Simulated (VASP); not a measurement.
# AgO (Pm-3m) in VASP: relaxation of cell and atoms with PBEsol

Aim: the relaxation of cell and atoms of AgO with PBEsol.

All numbers are computed with VASP 6.6.1; they aren't measurements. Logs are shortened: lines on timing, memory, paths and dates and some standing lists are left out, and cuts for length are marked.

### Step 1. The cell of the first run

It takes space group Pm-3m (No. 221, cubic). The conventional cell has a = 3.108 Å, b = 3.108 Å, c = 3.108 Å, α = 90.00°, β = 90.00°, γ = 90.00°. Ag (site symmetry m-3m) has 8 O at 2.69 Å and 6 Ag at 3.11 Å within 3.5 Å. O (site symmetry m-3m) has 8 Ag at 2.69 Å and 6 O at 3.11 Å within 3.5 Å.

### Step 2. Relaxation of cell and atoms, PBEsol

INCAR reads:

```
SYSTEM = AgO
PREC     = Accurate       ! precision mode
ENCUT    = 600            ! plane-wave cutoff, eV
EDIFF    = 1E-7           ! SCF threshold, eV
ISMEAR   = -1             ! smearing method
SIGMA    = 0.1            ! smearing width, eV
LREAL    = .FALSE.        ! projectors in reciprocal space
LASPH    = .TRUE.         ! aspherical terms in the spheres
NELM     = 120            ! most SCF steps
ALGO     = Normal         ! electronic algorithm
ISIF     = 3              ! what is computed and relaxed
LWAVE    = .FALSE.        ! write WAVECAR
LCHARG   = .FALSE.        ! write CHGCAR
GGA      = PS             ! functional
IBRION   = 2              ! ionic algorithm
NSW      = 60             ! ionic steps
EDIFFG   = -0.01          ! ionic threshold
GGA_COMPAT= .FALSE.      
NELMIN   = 4
```

KPOINTS reads:

```
regular mesh
0
G
  6 6 6
  0 0 0
```

POSCAR reads:

```
AgO
1.0
    3.1082690000      0.0000000000      0.0000000000
    0.0000000000      3.1082690000      0.0000000000
    0.0000000000      0.0000000000      3.1082690000
Ag O
1 1
Direct
    0.0000000000      0.0000000000      0.0000000000
    0.5000000000      0.5000000000      0.5000000000
```

Potentials or basis: VASP PAW PBE potentials, release 64 (Ag, O).

On the command line:

```
$ cat potpaw_PBE.64/Ag/POTCAR potpaw_PBE.64/O/POTCAR > POTCAR
$ mpirun -np 1 vasp_std > vasp.out
```

OUTCAR:

```text
SYSTEM = AgO
   PREC = Accurate
   ENCUT = 600
   EDIFF = 1E-7
   ISMEAR = -1
   LREAL = .FALSE.
   LASPH = .TRUE.
   NELM = 120
   ISIF = 3
   GGA = PS
   IBRION = 2
   NSW = 60
   EDIFFG = -0.01
   NELMIN = 4

 ion  position               nearest neighbor table
   1  0.000  0.000  0.000-   2 2.69   2 2.69   2 2.69   2 2.69   2 2.69   2 2.69   2 2.69   2 2.69

   2  0.500  0.500  0.500-   1 2.69   1 2.69   1 2.69   1 2.69   1 2.69   1 2.69   1 2.69   1 2.69

  LATTYP: Found a simple cubic cell.
 ALAT       =     3.1082690000

  Lattice vectors:

 A1 = (   3.1082690000,   0.0000000000,   0.0000000000)
 A2 = (   0.0000000000,   3.1082690000,   0.0000000000)
 A3 = (   0.0000000000,   0.0000000000,   3.1082690000)

Analysis of symmetry for initial positions (statically):
=====================================================================
 Subroutine PRICEL returns:
 Original cell was already a primitive cell.

 Routine SETGRP: Setting up the symmetry group for a
 simple cubic supercell.

 Subroutine GETGRP returns: Found 48 space group operations
 (whereof 48 operations were pure point group operations)
 out of a pool of 48 trial point group operations.

The static configuration has the point symmetry O_h .

Analysis of symmetry for dynamics (positions and initial velocities):
=====================================================================
 Subroutine PRICEL returns:
 Original cell was already a primitive cell.

 Routine SETGRP: Setting up the symmetry group for a
 simple cubic supercell.

 Subroutine GETGRP returns: Found 48 space group operations
 (whereof 48 operations were pure point group operations)
 out of a pool of 48 trial point group operations.

The dynamic configuration has the point symmetry O_h .

 Subroutine INISYM returns: Found 48 space group operations
 (whereof 48 operations are pure point group operations),
 and found     1 'primitive' translations

----------------------------------------------------------------------------------------

                                     Primitive cell

  volume of cell :      30.0300

  direct lattice vectors                    reciprocal lattice vectors
     3.108269000  0.000000000  0.000000000     0.321722476  0.000000000  0.000000000
     0.000000000  3.108269000  0.000000000     0.000000000  0.321722476  0.000000000
     0.000000000  0.000000000  3.108269000     0.000000000  0.000000000  0.321722476
[... 71 lines left out ...]
   ISTART =      0    job   : 0-new  1-cont  2-samecut
   ICHARG =      2    charge: 1-file 2-atom 10-const
   ISPIN  =      1    spin polarized calculation?
   LNONCOLLINEAR =      F non collinear calculations
   LSORBIT =      F    spin-orbit coupling
   LASPH  =      T    aspherical Exc in radial PAW
   ENCUT  =  600.0 eV  44.10 Ry    6.64 a.u.   6.21  6.21  6.21*2*pi/ulx,y,z
   NELM   =    120;   NELMIN=  4; NELMDL= -5     # of ELM steps
   EDIFF  = 0.1E-06   stopping-criterion for ELM
   LREAL  =      F    real-space projection
   EDIFFG = -.1E-01   stopping-criterion for IOM
   NSW    =     60    number of steps for IOM
   IBRION =      2    ionic relax: 0-MD 1-quasi-New 2-CG
   NFREE  =      1    steps in history (QN), initial steepest desc. (CG)
   ISIF   =      3    stress and relaxation
   ISYM   =      2    0-nonsym 1-usesym 2-fastsym
   POTIM  = 0.5000    time-step for ionic-motion
   TEBEG  =    0.0;   TEEND  =   0.0 temperature during run
   PSTRESS=    0.0 pullay stress
   NELECT =      17.0000    total number of electrons
   NUPDOWN=      -1.0000    fix difference up-down
   EMIN   =  10.00;   EMAX   =-10.00  energy-range for DOS
   EFERMI =   0.00;   METHOD = LEGACY
   ISMEAR =    -1;   SIGMA  =   0.10  broadening in eV -4-tet -1-fermi 0-gaus
   EFERMI_NEDOS =   21; number of points for ismear=-14 and -15
   IALGO  =     38    algorithm
   IMIX   =      4    mixing-type and parameters
     AMIX     =   0.40;   BMIX     =  1.00
     AMIX_MAG =   1.60;   BMIX_MAG =  1.00
  volume/ion in A,a.u.               =      15.02       101.33
  Fermi-wavevector in a.u.,A,eV,Ry     =   1.354272  2.559203 24.953798  1.834052
  Thomas-Fermi vector in A             =   2.481457
   LORBIT       =      0    0 simple, 1 ext, 2 COOP (PROOUT), +10 PAW based schemes
   GGA     = PS    functional components
   LHFCALC =     F    Hartree Fock is set to
   AEXX    =    0.0000 exact exchange contribution
   IVDW    =     0    specifies the selected vdW correction
   LEPSILON=     F    determine dielectric tensor
   LRPA    =     F    only Hartree local field effects (RPA)
 conjugate gradient relaxation of ions
 non-spin polarized calculation
  energy-cutoff  :      600.00
  volume of cell :       30.03
 maximum number of plane-waves:      1024
 NGX is ok and might be reduce to    28

--------------------------------------- Ionic step        1  -------------------------------------------

 number of electron      17.0000004 magnetization

 Free energy of the ion-electron system (eV)
  ---------------------------------------------------
  ext. energy  EPLUGINS =         0.00000000
  ---------------------------------------------------
  free energy    TOTEN  =        -7.34672838 eV

  energy without entropy =       -7.23331530  energy(sigma->0) =       -7.29002184

------------------------ aborting loop because EDIFF is reached ----------------------------------------

  FORCE on cell =-STRESS in cart. coord.  units (eV):
  Direction    XX          YY          ZZ          XY          YZ          ZX
  --------------------------------------------------------------------------------------
  -------------------------------------------------------------------------------------
  Total       -3.9251761     -3.9251761     -3.9251761      0.0000000      0.0000000     -0.0000000
  in kB     -209.4179668   -209.4179668   -209.4179668      0.0000000      0.0000000     -0.0000000
  external PRESSURE =    -209.4179668 kB  Pullay stress =       0.0000000 kB
[... 59 lines left out ...]
--------------------------------------- Ionic step        3  -------------------------------------------

 number of electron      17.0000005 magnetization

 Free energy of the ion-electron system (eV)
  ---------------------------------------------------
  ext. energy  EPLUGINS =         0.00000000
  ---------------------------------------------------
  free energy    TOTEN  =        -8.00074176 eV

  energy without entropy =       -7.90716265  energy(sigma->0) =       -7.95395221

 E-fermi :   6.7502     XC(G=0): -12.8792

 val. band max:        6.7243488078   @ k =   0.3333   0.3333   0.1667
 cond. band min:       6.7708423555   @ k =   0.3333   0.1667   0.1667
 fundamental gap:      0.0464935476
 Fermi energy:         6.7501621113

 k-point     1 :       0.0000    0.0000    0.0000
  band No.  band energies     occupation
      1     -11.3372      2.00000
      2       1.9181      2.00000
      3       1.9181      2.00000
      4       4.4543      2.00000
      5       4.4543      2.00000
      6       4.4543      2.00000
      7       5.0576      2.00000
      8       5.0576      2.00000
      9       5.0576      2.00000
     10       6.9621      0.21439
     11      23.2374      0.00000
     12      23.2374      0.00000
[... 312 lines left out ...]
  FREE ENERGIE OF THE ION-ELECTRON SYSTEM (eV)
  ---------------------------------------------------
  free  energy   TOTEN  =        -8.0007417610 eV

  energy  without entropy=       -7.9071626513  energy(sigma->0) =       -7.95395221

 reached required accuracy - stopping structural energy minimisation
```

CONTCAR:

```text
AgO
   1.00000000000000
     2.8301247066329194   -0.0000000000000000   -0.0000000000000000
     0.0000000000000000    2.8301247066329194   -0.0000000000000000
    -0.0000000000000000    0.0000000000000000    2.8301247066329194
  Ag              O
     1     1
Direct
     0.0000000000000000    0.0000000000000000    0.0000000000000000
     0.5000000000000000    0.5000000000000000    0.5000000000000000

  0.00000000E+00  0.00000000E+00  0.00000000E+00
  0.00000000E+00  0.00000000E+00  0.00000000E+00
```

Wall time 34 s (1 thread of Intel Xeon (Emerald Rapids), shared host); peak memory 0.17 GiB.

Results:

| Quantity | Value |
| --- | --- |
| Free energy | -8.0007 eV |
| Relaxed volume | 11.33 Å³/atom |
| Relaxed cell | a = 2.830 Å, b = 2.830 Å, c = 2.830 Å, α = 90.00°, β = 90.00°, γ = 90.00° |
| Space group after relaxing (to 0.1 Å) | Pm-3m (No. 221) |
| Energy gained by relaxing | 327.0 meV/atom |
| Ionic steps | 3 |
| Pressure after relaxing | 0.0 GPa |
| Band gap on the k mesh | zero (an odd number of electrons rules out a gap without spin polarisation) |

Step by step:
```
step  energy change (eV)  largest force (eV/Å)  pressure (GPa)  volume (Å³)
   1              0.0000                0.0000          -20.94        30.03
   2             -0.6506                0.0000            2.89        22.28
   3             -0.6540                0.0000            0.01        22.67
```

Final structure:
```yaml
crystal:
  lattice:
    - [2.83012, 0.00000, 0.00000]
    - [0.00000, 2.83012, 0.00000]
    - [0.00000, 0.00000, 2.83012]
  atoms:
    - { symbol: Ag, position: [0.00000, 0.00000, 0.00000] }
    - { symbol: O, position: [0.50000, 0.50000, 0.50000] }
```

Caveat: the volume moved by over 15 % at a fixed basis, so the end points are rough; the PAW data sets were made with another functional, which shifts forces and pressure a little; an odd number of electrons without spin polarisation forces a metal; a magnetic or distorted state may lie lower.

The gap in the log of VASP goes by the Fermi energy; the results here count the filled bands.